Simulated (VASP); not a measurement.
Runs of VASP 6.6.1 on BeS. The structure is that of space group P6_3/mmc (No. 194), or close to it. The cells are those of the table. 

| task | level | cell | k mesh | cutoff (eV) | gap on the mesh (eV) | pressure (GPa) | relaxed volume (Å³/atom) |
| --- | --- | --- | --- | --- | --- | --- | --- |
| single point | r2SCAN+rVV10 | a = 3.464, b = 3.464, c = 6.657 Å, angles 90.0, 90.0, 120.0°, 4 atoms | 12 × 12 × 4 | 520 | 4.29 | 0.0 | - |
| relaxation of cell and atoms | r2SCAN+rVV10 | relaxed from a = 3.472, b = 3.472, c = 6.194 Å, angles 90.0, 90.0, 120.0°, 4 atoms | 12 × 12 × 4 | 600 | 4.29 | 0.0 | 17.28 |
| single point | PBEsol | a = 3.472, b = 3.472, c = 6.194 Å, angles 90.0, 90.0, 120.0°, 4 atoms | 9 × 9 × 6 | 520 | 3.37 | 0.1 | - |
| relaxation of cell and atoms | PBEsol | relaxed from a = 3.321, b = 3.321, c = 4.151 Å, angles 90.0, 90.0, 120.0°, 4 atoms | 9 × 9 × 6 | 600 | (a) | 0.0 | (b) |

Alike in all rows: potentials or basis VASP PAW PBE potentials, release 64 (Be, S); no spin polarisation; smearing fermi-dirac 0.03 eV.

**Question.** Estimate the missing entries.

**Answer.** (a) 3.31; (b) 16.04.

Caveats: the PAW data sets were made with another functional, which shifts forces and pressure a little; the volume moved by over 15 % at a fixed basis, so the end points are rough (at least some runs).

A k mesh can miss the band edges.

Timing: 4 timed runs behind this (inputs of 4 atoms) took 63 s to 34 min of wall time each, on one MPI rank of Intel Xeon 6975P-C (Granite Rapids). For example: PBEsol single point, 63 s; PBEsol cell relaxation, 4 min. Launch command: `mpirun -np 1 vasp_std > vasp.out`. Each time covers all that its run computed. The hosts were shared, so the times are rough.
